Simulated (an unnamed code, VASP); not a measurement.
# Al3SiSe4: VASP beside the unnamed code

```
CELL_PARAMETERS angstrom
5.60452 0.02003 -0.01493
0.02003 5.48033 -0.01215
-2.82716 -2.76230 5.57184
ATOMIC_POSITIONS crystal
Al 0.26744 0.75798 0.51827
Al 0.99090 0.99664 0.98863
Al 0.75445 0.25062 0.51015
Si 0.50579 0.49310 0.00909
Se 0.00156 0.50179 0.99434
Se 0.74958 0.75634 0.50609
Se 0.49405 0.00743 0.99840
Se 0.23621 0.23610 0.47502
```

Change from the starting cell: cell x1, atoms moved at random (sigma 0.05 Å) and cell strained at random (1.5 %), then relaxed without symmetry.

Alike in both runs: task relaxation of cell and atoms; functional PBE; k mesh 4 × 4 × 4; occupations gaussian, width 0.2 eV; no spin polarisation.

|  | VASP | unnamed code |
| --- | --- | --- |
| version | VASP 6.6.1 | unnamed code |
| potentials or method | VASP PAW PBE potentials, release 64 (Al, Si, Se) | scalar-relativistic, plane waves, PAW |
| plane-wave cutoff (eV) | 600 | 420 |
| valence electrons in the cell | 37 | 77 |

```csv
,VASP,unnamed code,unnamed code less VASP
"gap on the k mesh at the Fermi level, each at its own relaxed structure (eV)",none,none,-
relaxed volume (Å³/atom),20.49,20.46,-0.026
relaxed length of the cell vector where the two differ most in proportion (Å),5.489,5.482,-0.0070
```

A gap of «none» marks a metal or a gap that the smearing closes. VASP's potentials hold 37 valence electrons a cell and the unnamed code's 77, so a difference there can come from the potentials and not from the codes.

How long it took:

- unnamed code: 188 s of wall time on 1 thread of an Arm Neoverse V2, started by `dft run input.yaml --threads 1 --pin off --max-ram 2560MiB --backend cpu --events-out ev --progress --plain --runs-dir out`.

Each run was timed once on a shared host, so it is rough. The unnamed code's time covers its whole relaxation, of 7 steps. The unnamed code was a development build.
